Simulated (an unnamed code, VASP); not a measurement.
## Two plane-wave programs on Nb

The input POSCAR:

```
Nb
1.0
    0.0000000000      6.6171497896      6.6171497896
    6.6171497896      0.0000000000      6.6171497896
    6.6171497896      6.6171497896      0.0000000000
Nb
32
Direct
    0.0000000000      0.0000000000      0.0000000000
    0.1250000000      0.1250000000      0.1250000000
    0.2500000000      0.2500000000      0.2500000000
    0.3750000000      0.3750000000      0.3750000000
    0.0000000000      0.0000000000      0.5000000000
    0.1250000000      0.1250000000      0.6250000000
    0.2500000000      0.2500000000      0.7500000000
    0.3750000000      0.3750000000      0.8750000000
    0.0000000000      0.5000000000      0.0000000000
    0.1250000000      0.6250000000      0.1250000000
    0.2500000000      0.7500000000      0.2500000000
    0.3750000000      0.8750000000      0.3750000000
    0.0000000000      0.5000000000      0.5000000000
    0.1250000000      0.6250000000      0.6250000000
    0.2500000000      0.7500000000      0.7500000000
    0.3750000000      0.8750000000      0.8750000000
    0.5000000000      0.0000000000      0.0000000000
    0.6250000000      0.1250000000      0.1250000000
    0.7500000000      0.2500000000      0.2500000000
    0.8750000000      0.3750000000      0.3750000000
    0.5000000000      0.0000000000      0.5000000000
    0.6250000000      0.1250000000      0.6250000000
    0.7500000000      0.2500000000      0.7500000000
    0.8750000000      0.3750000000      0.8750000000
    0.5000000000      0.5000000000      0.0000000000
    0.6250000000      0.6250000000      0.1250000000
    0.7500000000      0.7500000000      0.2500000000
    0.8750000000      0.8750000000      0.3750000000
    0.5000000000      0.5000000000      0.5000000000
    0.6250000000      0.6250000000      0.6250000000
    0.7500000000      0.7500000000      0.7500000000
    0.8750000000      0.8750000000      0.8750000000
```

File INCAR.step1:

```
PREC = Accurate
ENCUT = 520
ISMEAR = 1
SIGMA = 0.1
LREAL = Auto
LASPH = True
NELM = 80
NBANDS = 230
GGA = PE
ALGO = Normal
EDIFF = 1E-4
LWAVE = True
LCHARG = False
KPAR = 2
NCORE = 2
```

INCAR.step2

```
PREC = Accurate
ENCUT = 520
EDIFF = 1E-6
ISMEAR = 1
SIGMA = 0.1
LREAL = Auto
LASPH = True
NELM = 80
ALGO = Normal
ISIF = 2
LWAVE = False
LCHARG = False
METAGGA = R2SCAN
LMIXTAU = True
NBANDS = 230
ISTART = 1
KPAR = 2
NCORE = 2
```

The input KPOINTS:

```
Automatic mesh
0
Gamma
  2 2 2
```

Input for the unnamed code:

```yaml
crystal:
  lattice:
    - [0.0, 6.6171497896, 6.6171497896]
    - [6.6171497896, 0.0, 6.6171497896]
    - [6.6171497896, 6.6171497896, 0.0]
  atoms:
    - { symbol: Nb, position: [0.0, 0.0, 0.0] }
    - { symbol: Nb, position: [0.125, 0.125, 0.125] }
    - { symbol: Nb, position: [0.25, 0.25, 0.25] }
    - { symbol: Nb, position: [0.375, 0.375, 0.375] }
    - { symbol: Nb, position: [0.0, 0.0, 0.5] }
    - { symbol: Nb, position: [0.125, 0.125, 0.625] }
    - { symbol: Nb, position: [0.25, 0.25, 0.75] }
    - { symbol: Nb, position: [0.375, 0.375, 0.875] }
    - { symbol: Nb, position: [0.0, 0.5, 0.0] }
    - { symbol: Nb, position: [0.125, 0.625, 0.125] }
    - { symbol: Nb, position: [0.25, 0.75, 0.25] }
    - { symbol: Nb, position: [0.375, 0.875, 0.375] }
    - { symbol: Nb, position: [0.0, 0.5, 0.5] }
    - { symbol: Nb, position: [0.125, 0.625, 0.625] }
    - { symbol: Nb, position: [0.25, 0.75, 0.75] }
    - { symbol: Nb, position: [0.375, 0.875, 0.875] }
    - { symbol: Nb, position: [0.5, 0.0, 0.0] }
    - { symbol: Nb, position: [0.625, 0.125, 0.125] }
    - { symbol: Nb, position: [0.75, 0.25, 0.25] }
    - { symbol: Nb, position: [0.875, 0.375, 0.375] }
    - { symbol: Nb, position: [0.5, 0.0, 0.5] }
    - { symbol: Nb, position: [0.625, 0.125, 0.625] }
    - { symbol: Nb, position: [0.75, 0.25, 0.75] }
    - { symbol: Nb, position: [0.875, 0.375, 0.875] }
    - { symbol: Nb, position: [0.5, 0.5, 0.0] }
    - { symbol: Nb, position: [0.625, 0.625, 0.125] }
    - { symbol: Nb, position: [0.75, 0.75, 0.25] }
    - { symbol: Nb, position: [0.875, 0.875, 0.375] }
    - { symbol: Nb, position: [0.5, 0.5, 0.5] }
    - { symbol: Nb, position: [0.625, 0.625, 0.625] }
    - { symbol: Nb, position: [0.75, 0.75, 0.75] }
    - { symbol: Nb, position: [0.875, 0.875, 0.875] }
basis:
  ecutwfc: 500
  xc_grid: 2
hamiltonian:
  xc: r2scan
  pseudopotentials: { kind: paw, paw: { folder: soft_1 } }
kpoints:
  mp_grid: { grid: [2, 2, 2] }
scf:
  occupations: { method: methfessel_paxton, width: 0.1 }
  max_iter: 120
output:
  forces: true
  stress: true
```

Alike in both runs: task single point; functional r2SCAN; k mesh 2 × 2 × 2; occupations methfessel-paxton of order 1, width 0.1 eV; no spin polarisation.

|  | VASP | unnamed code |
| --- | --- | --- |
| version | VASP 6.6.1 | unnamed code |
| potentials or method | VASP PAW PBE potentials, release 64 (Nb_sv) | plane-wave PAW DFT |
| plane-wave cutoff (eV) | 520 | 500 |
| valence electrons in the cell | 416 | 416 |

|  | VASP | unnamed code | unnamed code less VASP |
| --- | --- | --- | --- |
| pressure (GPa) | -1.9 | -1.6 | +0.30 |

VASP's potentials were made for PBE, not for r2SCAN.

The k mesh is coarse, so the values compare programs but aren't converged.

Cost of the runs:

|  | unnamed code | VASP |
| --- | --- | --- |
| wall time | 13 s | not given |
| run on | 2 threads | 4 cores (one MPI rank each) |
| processor | AMD EPYC 7R13 (Zen 3) | virtual AMD Turin |
| GPUs | 1 NVIDIA H100 GPU | none |
| launch command | not recorded | `mpirun -np 4 vasp_std > vasp.out` |

Each run was timed once on a host shared with other jobs, which can slow it. A time includes anything else that the run computed. The unnamed code was a development build. These times show the scale of the cost.
